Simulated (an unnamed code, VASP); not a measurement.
## One calculation of Ca2TiSiP4, two programs

```
Ca Ti Si P
1.0
     5.67731    0.00000    0.00000
     0.00000    5.67731    0.00000
     0.00000    0.00000    6.38119
Ca Ti Si P
2 1 1 4
Direct
  0.50000 0.00000 0.00000
  0.00000 0.50000 0.00000
  0.50000 0.50000 0.50000
  0.00000 0.00000 0.50000
  0.75789 0.24211 0.30798
  0.24211 0.75789 0.30798
  0.24211 0.24211 0.69202
  0.75789 0.75789 0.69202
```

Alike in both runs: functional PBE; k mesh 4 × 4 × 4; occupations gaussian, width 0.1 eV; no spin polarisation.

The unnamed code relaxed the structure, and its values are those at the end. VASP's run is a single point on that final structure, the one shown.

|  | VASP | unnamed code |
| --- | --- | --- |
| version | VASP 6.6.1 | unnamed code |
| potentials or method | VASP PAW PBE potentials, release 64 (Ca_sv, Ti_sv, Si, P) | scalar-relativistic, plane waves, PAW |
| plane-wave cutoff (eV) | 520 | 420 |
| valence electrons in the cell | 56 | 56 |

```tsv
	VASP	unnamed code	unnamed code less VASP
gap on the k mesh at the Fermi level (eV)	none	none	-
pressure (GPa)	-0.2	-0.2	-0.02
rms of the force components (eV/Å)	0.016	0.016	0.0000
```

A gap of «none» marks a metal or a gap that the smearing closes.

Time and hardware:

- unnamed code: 242 s of wall time on 1 thread of an Intel Xeon at 2.5 GHz (Skylake/Cascade Lake), started by `dft run input.yaml --threads 1 --pin off --max-ram 2560MiB --backend cpu --events-out ev --progress --plain --runs-dir out`.

Each time is that of a single run on a host shared with other jobs, which can slow it. The unnamed code's time covers its whole relaxation, of 12 steps. The unnamed code was a development build.
